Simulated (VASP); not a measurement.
# NiO (Fm-3m) in VASP: a series of runs

The runs below take NiO through single point, with r2SCAN.

All numbers are computed with VASP 6.6.1; they aren't measurements. Logs are shortened: lines on timing, memory, paths and dates and some standing lists are left out, and cuts for length are marked.

### Step 1. The cell of the first run

Symmetry: Fm-3m, No. 225, cubic system. Conventional cell: a = 4.170 Å, b = 4.170 Å, c = 4.170 Å, α = 90.00°, β = 90.00°, γ = 90.00°. Ni (site symmetry m-3m) has 6 O at 2.08 Å within 2.8 Å. Within 2.8 Å of O (site symmetry m-3m) lie 6 Ni at 2.08 Å.

### Step 2. Single point, r2SCAN

Contents of POSCAR:

```
NiO
1.0
    0.0000000000      2.0850000000      2.0850000000
    2.0850000000      0.0000000000      2.0850000000
    2.0850000000      2.0850000000      0.0000000000
Ni O
1 1
Direct
    0.0000000000      0.0000000000      0.0000000000
    0.5000000000      0.5000000000      0.5000000000
```

Contents of INCAR.step1:

```
SYSTEM = NiO
PREC = Accurate
ENCUT = 660
ISMEAR = -1
SIGMA = 0.1
LREAL = .FALSE.
LASPH = .TRUE.
NELM = 120
NBANDS = 15
GGA = PE
ALGO = Normal
EDIFF = 1E-5
LWAVE = .TRUE.
LCHARG = .FALSE.
GGA_COMPAT = .FALSE.
```

Contents of INCAR.step2:

```
SYSTEM = NiO
PREC = Accurate
ENCUT = 660
EDIFF = 1E-6
ISMEAR = -1
SIGMA = 0.1
LREAL = .FALSE.
LASPH = .TRUE.
NELM = 120
ALGO = Normal
ISIF = 2
LWAVE = .FALSE.
LCHARG = .FALSE.
METAGGA = R2SCAN
LMIXTAU = .TRUE.
NBANDS = 15
ISTART = 1
GGA_COMPAT = .FALSE.
```

Contents of KPOINTS:

```
regular mesh
0
G
  3 3 3
  0 0 0
```

Potentials or basis: VASP PAW PBE potentials, release 64 (Ni, O).

Launch:

```sh
cat potpaw_PBE.64/Ni/POTCAR potpaw_PBE.64/O/POTCAR > POTCAR
cp INCAR.step1 INCAR
mpirun -np 1 vasp_std > vasp.out
cp INCAR.step2 INCAR
mpirun -np 1 vasp_std > vasp.out
```

OUTCAR:

```text
SYSTEM = NiO
   PREC = Accurate
   ENCUT = 660
   EDIFF = 1E-6
   ISMEAR = -1
   LREAL = .FALSE.
   LASPH = .TRUE.
   NELM = 120
   ISIF = 2
   METAGGA = R2SCAN
   ISTART = 1

 ion  position               nearest neighbor table
   1  0.000  0.000  0.000-   2 2.08   2 2.08   2 2.08   2 2.08   2 2.08   2 2.08
   2  0.500  0.500  0.500-   1 2.08   1 2.08   1 2.08   1 2.08   1 2.08   1 2.08

  LATTYP: Found a face centered cubic cell.
 ALAT       =     4.1700000000

  Lattice vectors:

 A1 = (   0.0000000000,   2.0850000000,   2.0850000000)
 A2 = (   2.0850000000,   0.0000000000,   2.0850000000)
 A3 = (   2.0850000000,   2.0850000000,   0.0000000000)

Analysis of symmetry for initial positions (statically):
=====================================================================
 Subroutine PRICEL returns:
 Original cell was already a primitive cell.

 Routine SETGRP: Setting up the symmetry group for a
 face centered cubic supercell.

 Subroutine GETGRP returns: Found 48 space group operations
 (whereof 48 operations were pure point group operations)
 out of a pool of 48 trial point group operations.

The static configuration has the point symmetry O_h .

Analysis of symmetry for dynamics (positions and initial velocities):
=====================================================================
 Subroutine PRICEL returns:
 Original cell was already a primitive cell.

 Routine SETGRP: Setting up the symmetry group for a
 face centered cubic supercell.

 Subroutine GETGRP returns: Found 48 space group operations
 (whereof 48 operations were pure point group operations)
 out of a pool of 48 trial point group operations.

The dynamic configuration has the point symmetry O_h .

 Subroutine INISYM returns: Found 48 space group operations
 (whereof 48 operations are pure point group operations),
 and found     1 'primitive' translations

----------------------------------------------------------------------------------------

                                     Primitive cell

  volume of cell :      18.1279

  direct lattice vectors                    reciprocal lattice vectors
     0.000000000  2.085000000  2.085000000    -0.239808153  0.239808153  0.239808153
     2.085000000  0.000000000  2.085000000     0.239808153 -0.239808153  0.239808153
     2.085000000  2.085000000  0.000000000     0.239808153  0.239808153 -0.239808153

  length of vectors
     2.948635278  2.948635278  2.948635278     0.415359906  0.415359906  0.415359906

  position of ions in fractional coordinates (direct lattice)
     0.000000000  0.000000000  0.000000000
     0.500000000  0.500000000  0.500000000

  ion indices of the primitive-cell ions
   primitive index   ion index
                 1           1
                 2           2

----------------------------------------------------------------------------------------

 KPOINTS: regular mesh

Automatic generation of k-mesh.
 Grid dimensions read from file:
 generate k-points for:    3    3    3

 Generating k-lattice:

  Cartesian coordinates                     Fractional coordinates (reciprocal lattice)
    -0.079936051  0.079936051  0.079936051     0.333333333  0.000000000  0.000000000
     0.079936051 -0.079936051  0.079936051     0.000000000  0.333333333  0.000000000
     0.079936051  0.079936051 -0.079936051     0.000000000  0.000000000  0.333333333

  Length of vectors
     0.138453302  0.138453302  0.138453302

  Shift w.r.t. Gamma in fractional coordinates (k-lattice)
     0.000000000  0.000000000  0.000000000

 Subroutine IBZKPT returns following result:
 ===========================================

 Found      4 irreducible k-points:

 Following reciprocal coordinates:
            Coordinates               Weight
  0.000000  0.000000  0.000000      1.000000
  0.333333  0.000000  0.000000      8.000000
  0.333333  0.333333  0.000000      6.000000
 -0.333333  0.333333  0.000000     12.000000
   k-points           NKPTS =      4   k-points in BZ     NKDIM =      4   number of bands    NBANDS=     15
   number of dos      NEDOS =    301   number of ions     NIONS =      2
   total plane-waves  NPLWV =  21952
   dimension x,y,z NGX =    28 NGY =   28 NGZ =   28
   dimension x,y,z NGXF=    56 NGYF=   56 NGZF=   56
   ions per type =               1   1
   NGX,Y,Z   is equivalent  to a cutoff of  15.79, 15.79, 15.79 a.u.
   NGXF,Y,Z  is equivalent  to a cutoff of  31.57, 31.57, 31.57 a.u.
 SYSTEM =  NiO
   PREC   = accura    normal or accurate (medium, high low for compatibility)
   ISTART =      1    job   : 0-new  1-cont  2-samecut
   ICHARG =      0    charge: 1-file 2-atom 10-const
   ISPIN  =      1    spin polarized calculation?
   LNONCOLLINEAR =      F non collinear calculations
   LSORBIT =      F    spin-orbit coupling
   LASPH  =      T    aspherical Exc in radial PAW
   ENCUT  =  660.0 eV  48.51 Ry    6.96 a.u.   6.18  6.18  6.18*2*pi/ulx,y,z
   NELM   =    120;   NELMIN=  2; NELMDL=  0     # of ELM steps
   EDIFF  = 0.1E-05   stopping-criterion for ELM
   LREAL  =      F    real-space projection
   EDIFFG = 0.1E-04   stopping-criterion for IOM
   NSW    =      0    number of steps for IOM
   IBRION =     -1    ionic relax: 0-MD 1-quasi-New 2-CG
   NFREE  =      0    steps in history (QN), initial steepest desc. (CG)
   ISIF   =      2    stress and relaxation
   ISYM   =      2    0-nonsym 1-usesym 2-fastsym
   POTIM  = 0.5000    time-step for ionic-motion
   TEBEG  =    0.0;   TEEND  =   0.0 temperature during run
   PSTRESS=    0.0 pullay stress
   NELECT =      16.0000    total number of electrons
   NUPDOWN=      -1.0000    fix difference up-down
   EMIN   =  10.00;   EMAX   =-10.00  energy-range for DOS
   EFERMI =   0.00;   METHOD = LEGACY
   ISMEAR =    -1;   SIGMA  =   0.10  broadening in eV -4-tet -1-fermi 0-gaus
   EFERMI_NEDOS =   21; number of points for ismear=-14 and -15
   IALGO  =     38    algorithm
   IMIX   =      4    mixing-type and parameters
     AMIX     =   0.40;   BMIX     =  1.00
     AMIX_MAG =   1.60;   BMIX_MAG =  1.00
  volume/ion in A,a.u.               =       9.06        61.17
  Fermi-wavevector in a.u.,A,eV,Ry     =   1.570358  2.967547 33.552312  2.466025
  Thomas-Fermi vector in A             =   2.672104
   LORBIT       =      0    0 simple, 1 ext, 2 COOP (PROOUT), +10 PAW based schemes
   METAGGA = R2SCAN    functional components
   LHFCALC =     F    Hartree Fock is set to
   AEXX    =    0.0000 exact exchange contribution
   IVDW    =     0    specifies the selected vdW correction
   LEPSILON=     F    determine dielectric tensor
   LRPA    =     F    only Hartree local field effects (RPA)
 non-spin polarized calculation
  energy-cutoff  :      660.00
  volume of cell :       18.13
 maximum number of plane-waves:       725
 NGX is ok and might be reduce to    28
   NGX = 13   NGY = 13   NGZ = 13

 number of electron      15.9999996 magnetization

 Free energy of the ion-electron system (eV)
  ---------------------------------------------------
  ext. energy  EPLUGINS =         0.00000000
  ---------------------------------------------------
  free energy    TOTEN  =       -19.41067171 eV

  energy without entropy =      -19.37825580  energy(sigma->0) =      -19.39446375

 E-fermi :   8.2900     XC(G=0): -13.4450

 val. band max:        7.6886074215   @ k =   0.3333   0.3333   0.0000
 cond. band min:       8.5669339872   @ k =  -0.3333   0.3333   0.0000
 fundamental gap:      0.8783265656
 Fermi energy:         8.2899662824

 k-point     1 :       0.0000    0.0000    0.0000
  band No.  band energies     occupation
      1     -13.9364      2.00000
      2       4.3476      2.00000
      3       4.3476      2.00000
      4       4.3476      2.00000
      5       5.7141      2.00000
      6       5.7141      2.00000
      7       5.7142      2.00000
      8       6.4375      2.00000
      9       6.4377      2.00000
     10       9.8967      0.00000
     11      26.4576      0.00000
     12      27.5736      0.00000
     13      27.5736      0.00000
     14      27.5736      0.00000
     15      31.5404      0.00000

 k-point     2 :       0.3333    0.0000    0.0000
  band No.  band energies     occupation
      1     -13.0035      2.00000
      2       0.2846      2.00000
      3       2.4566      2.00000
      4       2.4566      2.00000
      5       6.3434      2.00000
      6       6.3434      2.00000
      7       6.5928      2.00000
      8       8.6817      0.03902
      9       8.6818      0.03899
     10      13.5184      0.00000
     11      19.4560      0.00000
     12      23.8945      0.00000
     13      23.8945      0.00000
     14      29.6571      0.00000
     15      32.3336      0.00000

 k-point     3 :       0.3333    0.3333    0.0000
  band No.  band energies     occupation
      1     -12.8766      2.00000
      2       0.5824      2.00000
      3       3.1636      2.00000
      4       3.1636      2.00000
      5       5.0133      2.00000
      6       6.7340      2.00000
      7       6.8232      2.00000
      8       6.8232      2.00000
      9       7.6886      1.99512
     10      14.8632      0.00000
     11      19.8597      0.00000
     12      21.3331      0.00000
     13      25.2756      0.00000
     14      25.2756      0.00000
     15      37.6231      0.00000

 k-point     4 :      -0.3333    0.3333    0.0000
  band No.  band energies     occupation
      1     -12.5158      2.00000
      2       0.6714      2.00000
      3       1.1965      2.00000
      4       2.2851      2.00000
      5       6.2190      2.00000
      6       6.5480      2.00000
      7       6.8457      2.00000
      8       7.5161      1.99913
      9       8.5669      0.11797
     10      17.4280      0.00000
     11      17.7872      0.00000
     12      19.1220      0.00000
     13      24.3345      0.00000
     14      28.8847      0.00000
     15      33.0497      0.00000

------------------------ aborting loop because EDIFF is reached ----------------------------------------

  FORCE on cell =-STRESS in cart. coord.  units (eV):
  Direction    XX          YY          ZZ          XY          YZ          ZX
  --------------------------------------------------------------------------------------
  -------------------------------------------------------------------------------------
  Total       -0.9737664     -0.9737664     -0.9737664      0.0000000     -0.0000000      0.0000000
  in kB      -86.0631418    -86.0631418    -86.0631418      0.0000000     -0.0000000      0.0000000
  external PRESSURE =     -86.0631418 kB  Pullay stress =       0.0000000 kB

 VOLUME and BASIS-vectors are now :
 -----------------------------------------------------------------------------
  energy-cutoff  :      660.00
  volume of cell :       18.13
      direct lattice vectors                 reciprocal lattice vectors
     0.000000000  2.085000000  2.085000000    -0.239808153  0.239808153  0.239808153
     2.085000000  0.000000000  2.085000000     0.239808153 -0.239808153  0.239808153
     2.085000000  2.085000000  0.000000000     0.239808153  0.239808153 -0.239808153

 POSITION                                       TOTAL-FORCE (eV/Angst)
 -----------------------------------------------------------------------------------
      0.00000      0.00000      0.00000         0.000000     -0.000000      0.000000
      2.08500      2.08500      2.08500         0.000000      0.000000     -0.000000
 -----------------------------------------------------------------------------------
    total drift:                                0.000000      0.000000      0.000000

  FREE ENERGIE OF THE ION-ELECTRON SYSTEM (eV)
  ---------------------------------------------------
  free  energy   TOTEN  =       -19.4106717115 eV

  energy  without entropy=      -19.3782557963  energy(sigma->0) =      -19.39446375
```

Wall time 36 s (1 thread of Intel Xeon 8259CL, shared host); peak memory 0.16 GiB.

What came out:

```yaml
Free_energy: -19.4107 eV
Pressure: -8.6 GPa
Band_gap_on_the_k_mesh: zero (band 8 reaches 8.68 eV, above the bottom of band 9 at 6.44 eV)
```

Levels at points of the mesh, in eV from the Fermi level:
```tsv
k point	band 4	band 5	band 6	band 7	band 8	band 9	band 10	band 11	band 12	band 13
(0.00, 0.00, 0.00)	-3.94	-2.58	-2.58	-2.58	-1.85	-1.85	1.61	18.17	19.28	19.28
```

Caveat: the k points lie up to 0.87 Å⁻¹ apart; the PAW data sets were made with another functional, which shifts forces and pressure a little; the run has no spin polarisation; semilocal functionals often make such compounds metallic where correlation or magnetic order opens a gap, which also shifts bond lengths.

### Step 3. Single point, r2SCAN, collinear spin, ferromagnetic start

POSCAR is that of step 2.

Contents of INCAR.step1:

```
SYSTEM = NiO
PREC     = Accurate       ! precision mode
ENCUT    = 660            ! plane-wave cutoff, eV
ISMEAR   = -1             ! smearing method
SIGMA    = 0.1            ! smearing width, eV
LREAL    = .False.        ! projectors in reciprocal space
LASPH    = .True.         ! aspherical terms in the spheres
NELM     = 200            ! most SCF steps
ISPIN    = 2              ! spin polarisation
MAGMOM   = 2 0            ! initial moments
LMAXMIX  = 4              ! l up to which the mixer works
NBANDS   = 19             ! bands
GGA      = PE             ! functional
ALGO     = Normal         ! electronic algorithm
EDIFF    = 1E-5           ! SCF threshold, eV
LWAVE    = .True.         ! write WAVECAR
LCHARG   = .False.        ! write CHGCAR
GGA_COMPAT= .False.
```

Contents of INCAR.step2:

```
SYSTEM = NiO
PREC     = Accurate       ! precision mode
ENCUT    = 660            ! plane-wave cutoff, eV
EDIFF    = 1E-6           ! SCF threshold, eV
ISMEAR   = -1             ! smearing method
SIGMA    = 0.1            ! smearing width, eV
LREAL    = .False.        ! projectors in reciprocal space
LASPH    = .True.         ! aspherical terms in the spheres
NELM     = 200            ! most SCF steps
ALGO     = Normal         ! electronic algorithm
ISIF     = 2              ! what is computed and relaxed
LWAVE    = .False.        ! write WAVECAR
LCHARG   = .False.        ! write CHGCAR
ISPIN    = 2              ! spin polarisation
MAGMOM   = 2 0            ! initial moments
LORBIT   = 11             ! projections on sites
LMAXMIX  = 4              ! l up to which the mixer works
METAGGA  = R2SCAN         ! meta-GGA
LMIXTAU  = .True.       
NBANDS   = 19             ! bands
ISTART   = 1            
GGA_COMPAT= .False.
```

Contents of KPOINTS:

```
regular mesh
0
Gamma
  3 3 3
  0 0 0
```

Potentials or basis: VASP PAW PBE potentials, release 64 (Ni, O).

Launch:

```sh
cat potpaw_PBE.64/Ni/POTCAR potpaw_PBE.64/O/POTCAR > POTCAR
cp INCAR.step1 INCAR
mpirun -np 1 vasp_std > vasp.out
cp INCAR.step2 INCAR
mpirun -np 1 vasp_std > vasp.out
```

It took 59 s on 1 thread of Intel Xeon 8259CL, shared host; peak memory 0.18 GiB.

The run converged. Its results:

```
Free energy                                           : -20.0576 eV
Pressure                                              : 2.6 GPa
Band gap on the k mesh                                : 1.14 eV, indirect (least direct gap 2.04 eV)
Net moment                                            : 2.00 μB per cell
Site moments                                          : Ni +1.69; O +0.29 μB
Valence electrons inside the program's atomic spheres : Ni 8.93; O 5.06
```

Levels at points of the mesh, in eV from the valence-band top:
Spin up:
```
           k point  band 5  band 6  band 7  band 8  band 9  band 10  band 11  band 12  band 13  band 14
(0.00, 0.00, 0.00)   -2.67   -2.67   -2.33   -2.33   -2.33     2.69    19.29    20.17    20.17    20.17
```
Spin down:
```
           k point  band 4  band 5  band 6  band 7  band 8  band 9  band 10  band 11
(0.00, 0.00, 0.00)   -1.79   -1.62   -1.62   -1.62    1.14    1.15     3.25    19.38
```

Caveat: the k points lie up to 0.87 Å⁻¹ apart; the PAW data sets were made with another functional, which shifts forces and pressure a little; a cell with one magnetic atom can't hold antiferromagnetic order, which such compounds often take. r2SCAN opens gaps a little over a GGA but as a rule still falls short of measured ones.
